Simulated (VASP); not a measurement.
# SnSe2 in VASP: single point with r2SCAN

Aim: the single point of SnSe2 with r2SCAN.

Program: VASP 6.6.1. These are calculated values, not measurements. Logs are shortened: lines on timing, memory, paths and dates and some standing lists are left out, and cuts for length are marked.

## Step 1: The cell of the first run

The cell holds a slab with vacuum, 3 atoms: a = 3.682 Å, b = 3.682 Å, c = 30.065 Å, α = 90.00°, β = 90.00°, γ = 120.00°.

## Step 2: Single point, r2SCAN, non-collinear spin, zero start, spin-orbit coupling (strain -4.0%)

File POSCAR:

```
SnSe2
1.0
    3.6817855874      0.0000000000      0.0000000000
   -1.8408927937      3.1885198499      0.0000000000
    0.0000000000      0.0000000000     30.0650267632
Sn Se
1 2
Direct
    0.0000000000      0.0000000000      0.2993511388
    0.3333333333      0.6666666667      0.3532881762
    0.6666666667      0.3333333333      0.2454141014
```

File INCAR.step1:

```
PREC = Accurate
ENCUT = 440
ISMEAR = -1
SIGMA = 0.02
LREAL = False
LASPH = True
NELM = 200
MAGMOM = 0 0 0 0 0 0 0 0 0
LSORBIT = True
GGA_COMPAT = False
LDIPOL = True
IDIPOL = 3
DIPOL = 0.5 0.5 0.299
NBANDS = 39
GGA = PE
ALGO = Normal
EDIFF = 1E-5
LWAVE = True
LCHARG = False
NELMDL = -8
```

File INCAR.step2:

```
PREC = Accurate
ENCUT = 440
EDIFF = 1E-6
ISMEAR = -1
SIGMA = 0.02
LREAL = False
LASPH = True
NELM = 200
ALGO = Normal
ISIF = 2
LWAVE = False
LCHARG = False
MAGMOM = 0 0 0 0 0 0 0 0 0
LORBIT = 11
LSORBIT = True
GGA_COMPAT = False
LORBMOM = True
LDIPOL = True
IDIPOL = 3
DIPOL = 0.5 0.5 0.299
METAGGA = R2SCAN
LMIXTAU = True
NBANDS = 39
ISTART = 1
```

File KPOINTS:

```
regular mesh
0
Gamma
  12 12 1
```

Potentials or basis: VASP PAW PBE potentials, release 64 (Sn_d, Se).

Started as:

```bash
$ cat potpaw_PBE.64/Sn_d/POTCAR potpaw_PBE.64/Se/POTCAR > POTCAR
$ cp INCAR.step1 INCAR
$ mpirun -np 1 vasp_ncl > vasp.out
$ cp INCAR.step2 INCAR
$ mpirun -np 1 vasp_ncl > vasp.out
```

OUTCAR:

```text
PREC = Accurate
   ENCUT = 440
   EDIFF = 1E-6
   ISMEAR = -1
   LREAL = False
   LASPH = True
   NELM = 200
   ISIF = 2
   LORBIT = 11
   LSORBIT = True
   METAGGA = R2SCAN
   ISTART = 1

 ion  position               nearest neighbor table
   1  0.000  0.000  0.299-   3 2.67   2 2.67   3 2.67   2 2.67   3 2.67   2 2.67
   2  0.333  0.667  0.353-   1 2.67   1 2.67   1 2.67
   3  0.667  0.333  0.245-   1 2.67   1 2.67   1 2.67

  LATTYP: Found a hexagonal cell.
 ALAT       =     3.6817855874
 C/A-ratio  =     8.1658820291

  Lattice vectors:

 A1 = (   3.6817855874,   0.0000000000,   0.0000000000)
 A2 = (  -1.8408927937,   3.1885198499,   0.0000000000)
 A3 = (   0.0000000000,   0.0000000000,  30.0650267632)

Analysis of symmetry for initial positions (statically):
=====================================================================
 Subroutine PRICEL returns:
 Original cell was already a primitive cell.

 Routine SETGRP: Setting up the symmetry group for a
 hexagonal supercell.

 Subroutine GETGRP returns: Found 12 space group operations
 (whereof  6 operations were pure point group operations)
 out of a pool of 24 trial point group operations.

The static configuration has the point symmetry C_3v.
 The point group associated with its full space group is D_3d.

Analysis of symmetry for dynamics (positions and initial velocities):
=====================================================================
 Subroutine PRICEL returns:
 Original cell was already a primitive cell.

 Routine SETGRP: Setting up the symmetry group for a
 hexagonal supercell.

 Subroutine GETGRP returns: Found 12 space group operations
 (whereof  6 operations were pure point group operations)
 out of a pool of 24 trial point group operations.

The dynamic configuration has the point symmetry C_3v.
 The point group associated with its full space group is D_3d.

Analysis of structural, dynamic, and magnetic symmetry:
=====================================================================
 Subroutine PRICEL returns:
 Original cell was already a primitive cell.

 Routine SETGRP: Setting up the symmetry group for a
 hexagonal supercell.

 Subroutine GETGRP returns: Found 12 space group operations
 (whereof  6 operations were pure point group operations)
 out of a pool of 24 trial point group operations.

The overall configuration has the point symmetry C_3v.
 The point group associated with its full space group is D_3d.

 Subroutine INISYM returns: Found 12 space group operations
 (whereof  6 operations are pure point group operations),
 and found     1 'primitive' translations

----------------------------------------------------------------------------------------

                                     Primitive cell

  volume of cell :     352.9468

  direct lattice vectors                    reciprocal lattice vectors
     3.681785587  0.000000000  0.000000000     0.271607343  0.156812572  0.000000000
    -1.840892794  3.188519850  0.000000000     0.000000000  0.313625145  0.000000000
     0.000000000  0.000000000 30.065026763     0.000000000  0.000000000  0.033261238

  length of vectors
     3.681785587  3.681785587 30.065026763     0.313625145  0.313625145  0.033261238

  position of ions in fractional coordinates (direct lattice)
     0.000000000  0.000000000  0.299351139
     0.333333333  0.666666667  0.353288176
     0.666666667  0.333333333  0.245414101

  ion indices of the primitive-cell ions
   primitive index   ion index
                 1           1
                 2           2
                 3           3

----------------------------------------------------------------------------------------

 KPOINTS: regular mesh

Automatic generation of k-mesh.
 Grid dimensions read from file:
 generate k-points for:   12   12    1

 Generating k-lattice:

  Cartesian coordinates                     Fractional coordinates (reciprocal lattice)
     0.022633945  0.013067714  0.000000000     0.083333333  0.000000000  0.000000000
     0.000000000  0.026135429  0.000000000     0.000000000  0.083333333  0.000000000
     0.000000000  0.000000000  0.033261238     0.000000000  0.000000000  1.000000000

  Length of vectors
     0.026135429  0.026135429  0.033261238

  Shift w.r.t. Gamma in fractional coordinates (k-lattice)
     0.000000000  0.000000000  0.000000000

 Subroutine IBZKPT returns following result:
 ===========================================

 Found     19 irreducible k-points:

 Following reciprocal coordinates:
[... 52 lines left out ...]
   EFERMI =   0.00;   METHOD = LEGACY
   ISMEAR =    -1;   SIGMA  =   0.02  broadening in eV -4-tet -1-fermi 0-gaus
   EFERMI_NEDOS =   21; number of points for ismear=-14 and -15
   IALGO  =     38    algorithm
   IMIX   =      4    mixing-type and parameters
     AMIX     =   0.40;   BMIX     =  1.00
     AMIX_MAG =   1.60;   BMIX_MAG =  1.00
  volume/ion in A,a.u.               =     117.65       793.93
  Fermi-wavevector in a.u.,A,eV,Ry     =   0.686272  1.296866  6.407924  0.470969
  Thomas-Fermi vector in A             =   1.766453
   LORBIT       =     11    0 simple, 1 ext, 2 COOP (PROOUT), +10 PAW based schemes
   METAGGA = R2SCAN    functional components
   LHFCALC =     F    Hartree Fock is set to
   AEXX    =    0.0000 exact exchange contribution
   IVDW    =     0    specifies the selected vdW correction
   LEPSILON=     F    determine dielectric tensor
   LRPA    =     F    only Hartree local field effects (RPA)
  energy-cutoff  :      440.00
  volume of cell :      352.95
 maximum number of plane-waves:     14846
 NGX is ok and might be reduce to    28
   NGX = 13   NGY = 13   NGZ =103

 number of electron      26.0000005 magnetization      -0.0000000      0.0000000      0.0000000

 dipolmoment           0.000000      0.000000      0.000000 electrons x Angstroem

 number of electron      26.0000005 magnetization      -0.0000000      0.0000000     -0.0000000

 dipolmoment           0.000000      0.000000     -0.000001 electrons x Angstroem

 Free energy of the ion-electron system (eV)
  ---------------------------------------------------
  ext. energy  EPLUGINS =         0.00000000
  ---------------------------------------------------
  free energy    TOTEN  =       -54.54454634 eV

  energy without entropy =      -54.54454634  energy(sigma->0) =      -54.54454634

 E-fermi :  -3.2753     XC(G=0):  -2.3631

 val. band max:       -3.6586450393   @ k =   0.0000   0.0000   0.0000
 cond. band min:      -2.7993004469   @ k =   0.5000  -0.0000   0.0000
 fundamental gap:      0.8593445924
 Fermi energy:        -3.2752829967

 k-point     1 :       0.0000    0.0000    0.0000
  band No.  band energies     occupation
      1     -26.3936      1.00000
      2     -26.3936      1.00000
      3     -26.3468      1.00000
      4     -26.3468      1.00000
      5     -25.3740      1.00000
      6     -25.3740      1.00000
[... 768 lines left out ...]
     37       5.8157      0.00000
     38       5.8182      0.00000
 [bands above 38 left out]

------------------------ aborting loop because EDIFF is reached ----------------------------------------

 vacuum level on the upper side and lower side of the slab       (xc-potential included)        -0.004        -0.003

  FORCE on cell =-STRESS in cart. coord.  units (eV):
  Direction    XX          YY          ZZ          XY          YZ          ZX
  --------------------------------------------------------------------------------------
  -------------------------------------------------------------------------------------
  Total        3.1086009      3.1086009      0.0692856     -0.0000000      0.0000000     -0.0000000
  in kB       14.1112778     14.1112778      0.3145172     -0.0000000      0.0000000     -0.0000000
  external PRESSURE =       9.5123576 kB  Pullay stress =       0.0000000 kB

 VOLUME and BASIS-vectors are now :
 -----------------------------------------------------------------------------
  energy-cutoff  :      440.00
  volume of cell :      352.95
      direct lattice vectors                 reciprocal lattice vectors
     3.681785587  0.000000000  0.000000000     0.271607343  0.156812572  0.000000000
    -1.840892794  3.188519850  0.000000000     0.000000000  0.313625145  0.000000000
     0.000000000  0.000000000 30.065026763     0.000000000  0.000000000  0.033261238

 POSITION                                       TOTAL-FORCE (eV/Angst)
 -----------------------------------------------------------------------------------
      0.00000      0.00000      9.00000        -0.000000      0.000000      0.000000
     -0.00000      2.12568     10.62162         0.000000     -0.000000      0.027134
      1.84089      1.06284      7.37838        -0.000000      0.000000     -0.027134
 -----------------------------------------------------------------------------------
    total drift:                                0.000000     -0.000000     -0.000483

  FREE ENERGIE OF THE ION-ELECTRON SYSTEM (eV)
  ---------------------------------------------------
  free  energy   TOTEN  =       -54.5445463412 eV

  energy  without entropy=      -54.5445463411  energy(sigma->0) =      -54.54454634

 vacuum level on the upper side and lower side of the slab         2.172         2.172

 orbital moment (x)

 # of ion     p       d       tot
 ----------------------------------------
  1        -0.000   0.000   0.000
  2        -0.000  -0.000  -0.000
  3        -0.000  -0.000  -0.000
 ----------------------------------------
           -0.000   0.000  -0.000

 orbital moment (y)

 # of ion     p       d       tot
 ----------------------------------------
  1         0.000  -0.000  -0.000
  2        -0.000  -0.000  -0.000
  3        -0.000  -0.000  -0.000
 ----------------------------------------
           -0.000  -0.000  -0.000

 orbital moment (z)

 # of ion     p       d       tot
 ----------------------------------------
  1         0.000   0.000   0.000
  2         0.000  -0.000  -0.000
  3         0.000  -0.000  -0.000
 ----------------------------------------
            0.000  -0.000  -0.000

 Spin-Orbit-Coupling matrix elements

 Ion:    1  E_soc:     -0.0856249
 l=   1
     0.0000000    -0.0083345    -0.0084969
    -0.0083345     0.0000000    -0.0083345
    -0.0084969    -0.0083345     0.0000000
 l=   2
     0.0000000    -0.0011699     0.0000000    -0.0011699    -0.0047199
    -0.0011699     0.0000000    -0.0035305    -0.0011858    -0.0011699
     0.0000000    -0.0035305     0.0000000    -0.0035305     0.0000000
    -0.0011699    -0.0011858    -0.0035305     0.0000000    -0.0011699
    -0.0047199    -0.0011699     0.0000000    -0.0011699     0.0000000
 l=   3
     0.0000000     0.0000000     0.0000000     0.0000000     0.0000000     0.0000000     0.0000000
     0.0000000     0.0000000     0.0000000     0.0000000     0.0000000     0.0000000     0.0000000
     0.0000000     0.0000000     0.0000000     0.0000000     0.0000000     0.0000000     0.0000000
     0.0000000     0.0000000     0.0000000     0.0000000     0.0000000     0.0000000     0.0000000
[... 29 lines left out ...]
 l=   2
     0.0000000    -0.0000001     0.0000000    -0.0000001    -0.0000022
    -0.0000001     0.0000000     0.0000031     0.0000053    -0.0000001
     0.0000000     0.0000031     0.0000000     0.0000031     0.0000000
    -0.0000001     0.0000053     0.0000031     0.0000000    -0.0000001
    -0.0000022    -0.0000001     0.0000000    -0.0000001     0.0000000
 l=   3
     0.0000000     0.0000000     0.0000000     0.0000000     0.0000000     0.0000000     0.0000000
     0.0000000     0.0000000     0.0000000     0.0000000     0.0000000     0.0000000     0.0000000
     0.0000000     0.0000000     0.0000000     0.0000000     0.0000000     0.0000000     0.0000000
     0.0000000     0.0000000     0.0000000     0.0000000     0.0000000     0.0000000     0.0000000
     0.0000000     0.0000000     0.0000000     0.0000000     0.0000000     0.0000000     0.0000000
     0.0000000     0.0000000     0.0000000     0.0000000     0.0000000     0.0000000     0.0000000
     0.0000000     0.0000000     0.0000000     0.0000000     0.0000000     0.0000000     0.0000000

 total charge

# of ion       s       p       d       tot
------------------------------------------
    1        1.013   1.102  10.131  12.245
    2        1.480   2.385   0.031   3.895
    3        1.480   2.385   0.031   3.895
--------------------------------------------------
tot          3.972   5.871  10.192  20.036

 magnetization (x)

# of ion       s       p       d       tot
------------------------------------------
    1        0.000   0.000   0.000   0.000
    2        0.000   0.000   0.000   0.000
    3       -0.000   0.000   0.000  -0.000
--------------------------------------------------
tot         -0.000   0.000   0.000  -0.000

 magnetization (y)

# of ion       s       p       d       tot
------------------------------------------
    1        0.000  -0.000   0.000   0.000
    2        0.000   0.000   0.000   0.000
    3        0.000  -0.000   0.000  -0.000
--------------------------------------------------
tot          0.000  -0.000   0.000  -0.000

 magnetization (z)

# of ion       s       p       d       tot
------------------------------------------
    1        0.000   0.000   0.000   0.000
    2        0.000   0.000  -0.000   0.000
    3        0.000   0.000   0.000   0.000
--------------------------------------------------
tot          0.000   0.000   0.000   0.000
```

Run time: 79 min. Hardware: 1 thread of Intel Xeon 6975P-C (Granite Rapids), shared host; peak memory 1.5 GiB.

Results:

```yaml
Free_energy: -54.5445 eV
Largest_force: 0.027 eV/Å
Net_moment: 0.00 μB per cell
Valence_electrons_inside_the_program's_atomic_spheres: Sn 12.24; Se 3.90
```

Forces in eV/Å, atoms in the order of the input:
```
Sn   0.000  0.000  0.000
Se   0.000  0.000  0.027
Se   0.000  0.000 -0.027
```

Moments on the atoms (μB; x, y, z):
```
Sn  0.00 0.00 0.00
Se  0.00 0.00 0.00
Se  0.00 0.00 0.00
```

Caveat: the cell differs from its parent crystal (strain -4.0%); the PAW data sets were made with another functional, which shifts forces and pressure a little.
